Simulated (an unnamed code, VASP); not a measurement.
**BiSe3 in VASP and in the unnamed code**

File INCAR:

```
ALGO = Normal
EDIFF = 1E-6
ENCUT = 520
GGA = PE
ISIF = 2
ISMEAR = 0
LASPH = True
LCHARG = True
LELF = True
LREAL = False
LVHAR = True
LWAVE = False
NBANDS = 43
NELM = 60
PREC = Accurate
SIGMA = 0.1
```

The input KPOINTS:

```
k-points
0
Gamma
  4 4 4
```

Contents of POSCAR:

```
BiSe3
1.0
    6.7088008100      0.0000000000      0.0000000000
    0.0000000000      6.7088008100      0.0000000000
    0.0000000000      0.0000000000      4.7291352600
Bi Se
2 6
Direct
    0.0000000000      0.5000000000      0.5000000000
    0.5000000000      0.0000000000      0.5000000000
    0.7625490000      0.2625490000      0.0000000000
    0.2374510000      0.7374510000      0.0000000000
    0.2625490000      0.2374510000      0.0000000000
    0.7374510000      0.7625490000      0.0000000000
    0.5000000000      0.5000000000      0.5000000000
    0.0000000000      0.0000000000      0.5000000000
```

Input for the unnamed code:

```yaml
crystal:
  lattice:
    - [6.70880081, 0.0, 0.0]
    - [0.0, 6.70880081, 0.0]
    - [0.0, 0.0, 4.72913526]
  atoms:
    - { symbol: Bi, position: [0.0, 0.5, 0.5] }
    - { symbol: Bi, position: [0.5, 0.0, 0.5] }
    - { symbol: Se, position: [0.762549, 0.262549, 0.0] }
    - { symbol: Se, position: [0.237451, 0.737451, 0.0] }
    - { symbol: Se, position: [0.262549, 0.237451, 0.0] }
    - { symbol: Se, position: [0.737451, 0.762549, 0.0] }
    - { symbol: Se, position: [0.5, 0.5, 0.5] }
    - { symbol: Se, position: [0.0, 0.0, 0.5] }
basis:
  ecutwfc: 420
kpoints:
  mp_grid: { grid: [4, 4, 4] }
hamiltonian:
  xc: pbe
scf:
  occupations: { method: gaussian, width: 0.1 }
  lower_state_search: "off"
output:
  forces: true
  stress: true
  eigenvalues: true
```

Change from the starting cell: species swapped into the GaPt3 type (P4/mbm, No. 127).

Alike in both runs: task single point; functional PBE; k mesh 4 × 4 × 4; occupations gaussian, width 0.1 eV; no spin polarisation.

```csv
,VASP,unnamed code
version,VASP 6.6.1,unnamed code
potentials or method,"VASP PAW PBE potentials, release 64 (Bi_d, Se)","scalar-relativistic, plane waves, PAW"
plane-wave cutoff (eV),520,420
valence electrons in the cell,66,126
```

```csv
,VASP,unnamed code,unnamed code less VASP
gap on the k mesh at the Fermi level (eV),none,none,-
pressure (GPa),-5.9,-5.9,+0.01
"traceless stress, the component that is largest in VASP (GPa)",0.48,0.48,-0.002
rms of the force components (eV/Å),0.184,0.184,+0.0003
```

Atom by atom the forces differ by 0.000 eV/Å (rms over components). A gap of «none» marks a metal or a gap that the smearing closes. With one functional, cell and mesh, what is left measures potentials, basis and numerics. VASP's potentials hold 66 valence electrons a cell and the unnamed code's 126, so a difference there can come from the potentials and not from the codes.

Spin-orbit coupling is off throughout.

Time and hardware:

- unnamed code: 34 s of wall time on 1 thread of an Arm Neoverse N1, started by `dft run input.yaml --threads 1 --pin off --max-ram 2560MiB --backend cpu --events-out ev --progress --plain --runs-dir out`.

Each run was timed once on a host shared with other jobs, which can slow it. A run may also have computed things that aren't shown. The unnamed code was a development build.
